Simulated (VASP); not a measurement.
S, 2 atoms in the cell. It takes space group Fd-3m (No. 227, cubic). Conventional cell: a = 6.326 Å, b = 6.326 Å, c = 6.326 Å, α = 90.00°, β = 90.00°, γ = 90.00°. S (site symmetry -43m) has 4 S at 2.74 Å within 3.6 Å. This isn't the form of S at room conditions, which is orthorhombic, of S8 rings.

| Property | Result |
| --- | --- |
| Program | VASP 6.6.1 |
| Task | relaxation of cell and atoms |
| Functional | PBE |
| Potentials or basis | VASP PAW PBE potentials, release 64 (S) |
| Cutoff | 500 eV |
| k mesh | 6 × 6 × 6 |
| Occupations | gaussian, width 0.1 eV |
| Spin | no spin polarisation |
| Dipole correction | no |
| Further INCAR settings | ALGO = Normal; EDIFF = 1e-07; IBRION = 2; EDIFFG = -0.04; NSW = 90; ISIF = 3 |

Potentials or basis: VASP PAW PBE potentials, release 64 (S).

Launch:

```console
$ cat potpaw_PBE.64/S/POTCAR > POTCAR
$ mpirun -np 1 vasp_std > vasp.out
```

Hardware: 1 thread of Intel Xeon 8259CL (shared host).

Estimate the wall time of this run.

It took 45 s on 1 thread of Intel Xeon 8259CL, on a shared host, peak memory 0.2 GiB. Counts: scf iterations 39, k points 16, ion steps 4.
